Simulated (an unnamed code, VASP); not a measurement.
**Two plane-wave programs on TaWC2**

```xyz
4
Lattice="1.5719 0.9075 5.1016 -1.5719 0.9075 5.1016 0.0000 -1.8150 5.1016" Properties=species:S:1:pos:R:3 pbc="T T T"
W     0.0000    0.0000    0.0000
Ta    0.0000    0.0000    7.6524
C     0.0000    0.0000    3.8405
C     0.0000    0.0000   11.4644
```

Alike in both runs: task relaxation of cell and atoms; functional PBEsol; k mesh 10 × 10 × 10; occupations fermi-dirac, width 0.05 eV; no spin polarisation.

```csv
,VASP,unnamed code
version,VASP 6.6.1,unnamed code
potentials or method,"VASP PAW PBE potentials, release 64 (W_sv, Ta_pv, C)",unnamed-code PAW
plane-wave cutoff (eV),600,420
valence electrons in the cell,33,35
```

The unnamed code gave:

```
gap on the k mesh at the Fermi level, each at its own relaxed structure (eV)  : none
relaxed volume (Å³/atom)                                                      : 10.58
relaxed length of the cell vector where the two differ most in proportion (Å) : 5.360
```

**Question.** Which values does VASP return?

**Answer.** gap on the k mesh at the Fermi level, each at its own relaxed structure (eV): none; relaxed volume (Å³/atom): 10.60; relaxed length of the cell vector where the two differ most in proportion (Å): 5.364.

VASP's potentials were made for PBE, not for PBEsol. A gap of «none» marks a metal or a gap that the smearing closes. VASP's potentials hold 33 valence electrons a cell and the unnamed code's 35, so a difference there can come from the potentials and not from the codes.

Spin-orbit coupling is off throughout. Noted on VASP's run: too few bands were computed for a metal, which touches its energy and stress. Noted on the unnamed code's run: the plane-wave basis is chosen anew once the cell has moved, so the energies of steps on either side of that aren't comparable.

How long it took:

|  | VASP | unnamed code |
| --- | --- | --- |
| wall time | not given | 9.2 s |
| run on | 1 core | 2 threads |
| processor | Intel Xeon 6975P-C (Granite Rapids) | AMD EPYC 9R45 (Zen 5) |
| launch command | `mpirun -np 1 vasp_std > vasp.out` | `dft run input.yaml --threads 2 --pin off --max-ram 5632MiB --backend cpu --events-out ev --progress --plain --runs-dir out` |

Each time is that of a single run on a host shared with other jobs, which can slow it. The unnamed code's time covers its whole relaxation, of 8 steps. The unnamed code was a development build.
